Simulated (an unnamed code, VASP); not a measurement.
**One calculation of InAs, two programs**

```
CELL_PARAMETERS angstrom
0.00000 2.87995 2.87995
2.87995 0.00000 2.87995
2.87995 2.87995 0.00000
ATOMIC_POSITIONS crystal
In 0.50000 0.50000 0.50000
As 0.00000 0.00000 0.00000
```

Alike in both runs: task single point; functional r2SCAN; k mesh 14 × 14 × 14; occupations gaussian, width 0.05 eV; no spin polarisation.

|  | VASP | unnamed code |
| --- | --- | --- |
| version | VASP 6.6.1 | unnamed code |
| potentials or method | VASP PAW PBE potentials, release 64 (In_d, As) | scalar-relativistic, plane waves, PAW |
| plane-wave cutoff (eV) | 520 | 500 |
| valence electrons in the cell | 18 | 28 |

|  | VASP | unnamed code | unnamed code less VASP |
| --- | --- | --- | --- |
| gap on the k mesh at the Fermi level (eV) | none | none | - |
| pressure (GPa) | -2.5 | -2.6 | -0.06 |

VASP's potentials were made for PBE, not for r2SCAN. A gap of «none» marks a metal or a gap that the smearing closes. VASP's potentials hold 18 valence electrons a cell and the unnamed code's 28, so a difference there can come from the potentials and not from the codes.

Time and hardware:

|  | VASP | unnamed code |
| --- | --- | --- |
| wall time | not given | 8 s |
| run on | 1 core | 1 thread |
| processor | Intel Xeon 6975P-C (Granite Rapids) | Intel Xeon Platinum 8375C (Ice Lake) |
| launch command | `mpirun -np 1 vasp_std > vasp.out` | `dft run input.yaml --threads 1 --pin off --max-ram 2560MiB --backend cpu --events-out ev --progress --plain --runs-dir out` |

Each run was timed once on a shared host, so it is rough. A time includes anything else that the run computed. The unnamed code was a development build.
